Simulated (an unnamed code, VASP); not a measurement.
**One calculation of Zr3O, two programs**

```
Zr O
1.0
     5.57533    0.00000    0.00000
    -2.78767    4.82838    0.00000
     0.00000    0.00000    5.12986
Zr O
6 2
Direct
  0.33886 0.00000 0.00000
  0.33886 0.33886 0.50000
  0.00000 0.33886 0.00000
  0.66114 0.00000 0.50000
  0.66114 0.66114 0.00000
  0.00000 0.66114 0.50000
  0.33333 0.66667 0.25000
  0.66667 0.33333 0.75000
```

Alike in both runs: functional r2SCAN; k mesh 7 × 7 × 7; occupations fermi-dirac, width 0.1 eV; no spin polarisation.

The unnamed code relaxed the structure, and its values are those at the end. VASP's run is a single point on that final structure, the one shown.

|  | VASP | unnamed code |
| --- | --- | --- |
| version | VASP 6.6.1 | unnamed code |
| potentials or method | VASP PAW PBE potentials, release 64 (Zr_sv, O), cutoff 520 eV | PAW plane waves |
| valence electrons in the cell | 84 | 84 |

|  | VASP | unnamed code | unnamed code less VASP |
| --- | --- | --- | --- |
| pressure (GPa) | 6.3 | 6.2 | -0.10 |
| rms of the force components (eV/Å) | 0.010 | 0.003 | -0.0072 |

VASP's potentials were made for PBE, not for r2SCAN. The functional is the same, so the differences come from potentials, cutoffs and numerics. The unnamed code's warnings: stress scf threshold loose.

Cost of the runs:

|  | unnamed code | VASP |
| --- | --- | --- |
| wall time | 76 s | not given |
| run on | 2 threads | 1 core |
| processor | Intel Xeon Platinum 8375C (Ice Lake) | Intel Xeon 6975P-C (Granite Rapids) |
| launch command | `dft run input.yaml --threads 2 --pin off --max-ram 5632MiB --backend cpu --events-out ev --progress --plain --runs-dir out` | `mpirun -np 1 vasp_std > vasp.out` |

Each time is that of a single run on a host shared with other jobs, which can slow it. The unnamed code's time covers its whole relaxation, of 3 steps. The unnamed code was a development build. These times show the scale of the cost.
